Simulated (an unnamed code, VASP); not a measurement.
**CaSe: VASP beside the unnamed code**

File POSCAR:

```
CaSe
1.0
    0.0000000000      3.2303679506      3.3601368478
    3.2303679506      0.0000000000      3.3601368478
    3.2303679506      3.2303679506      0.0000000000
Ca Se
1 1
Direct
    0.0000000000      0.0000000000      0.0000000000
    0.2500000000      0.2500000000      0.2500000000
```

The input INCAR.step1:

```
PREC = Accurate
ENCUT = 520
ISMEAR = 0
SIGMA = 0.01
LREAL = F
LASPH = T
NELM = 100
NBANDS = 15
GGA = PE
ALGO = Normal
EDIFF = 1E-4
LWAVE = T
LCHARG = F
```

The input INCAR.step2:

```
PREC = Accurate
ENCUT = 520
EDIFF = 1E-6
ISMEAR = 0
SIGMA = 0.01
LREAL = F
LASPH = T
NELM = 100
ALGO = Normal
ISIF = 2
LWAVE = F
LCHARG = T
METAGGA = R2SCAN
LMIXTAU = T
LELF = T
LVHAR = T
NBANDS = 15
ISTART = 1
```

KPOINTS

```
regular mesh
0
Gamma
  6 6 6
```

Input for the unnamed code:

```yaml
crystal:
  lattice:
    - [0.0, 3.2303679506, 3.3601368478]
    - [3.2303679506, 0.0, 3.3601368478]
    - [3.2303679506, 3.2303679506, 0.0]
  atoms:
    - { symbol: Ca, position: [0.0, 0.0, 0.0] }
    - { symbol: Se, position: [0.25, 0.25, 0.25] }
kpoints:
  mp_grid: { grid: [6, 6, 6] }
  band_path:
    path:
      - [0.0, 0.0, 0.0]
      - [-0.5, -0.5, 0.0]
      - [-0.375, -0.375, 0.25]
      - [-0.375, 0.0, 0.375]
      - [0.0, 0.0, 0.5]
      - [-0.5, -0.25, 0.25]
      - [0.291667, 0.291667, -0.40625]
    npoints: 1
hamiltonian:
  xc: r2scan
scf:
  occupations: { method: fixed }
  n_extra_bands: 4
output:
  forces: true
  stress: true
  eigenvalues: true
  write_density: true
  write_potential: true
  elf: true
  volumetric_format: npy
```

Change from the starting cell: epitaxial_xy strain -1.5%.

Alike in both runs: task single point; functional r2SCAN; k mesh 6 × 6 × 6; no spin polarisation.

```csv
,VASP,unnamed code
version,VASP 6.6.1,unnamed code
potentials or method,"VASP PAW PBE potentials, release 64 (Ca_sv, Se)","plane waves, PAW"
plane-wave cutoff (eV),520,500
occupations,"gaussian, width 0.01 eV",fixed
valence electrons in the cell,16,26
```

|  | VASP | unnamed code | unnamed code less VASP |
| --- | --- | --- | --- |
| gap on the k mesh at the Fermi level (eV) | 3.64 | 3.65 | +0.013 |
| pressure (GPa) | 0.4 | 0.2 | -0.18 |
| traceless stress, the component that is largest in VASP (GPa) | -0.16 | -0.17 | -0.012 |

VASP's potentials were made for PBE, not for r2SCAN. VASP's potentials hold 16 valence electrons a cell and the unnamed code's 26, so a difference there can come from the potentials and not from the codes.

Time and hardware:

|  | VASP | unnamed code |
| --- | --- | --- |
| wall time | not given | 3.6 s |
| run on | 1 core | 4 threads |
| processor | Intel Xeon Platinum 8259CL (Skylake/Cascade Lake) | Arm Neoverse V1 |
| launch command | `mpirun -np 1 vasp_std > vasp.out` | `dft run input.yaml --threads 4 --pin off --max-ram 4608MiB --backend cpu --events-out ev --progress --plain --runs-dir out` |

Each run was timed once on a shared host, so it is rough. A time includes anything else that the run computed. The unnamed code was a development build.
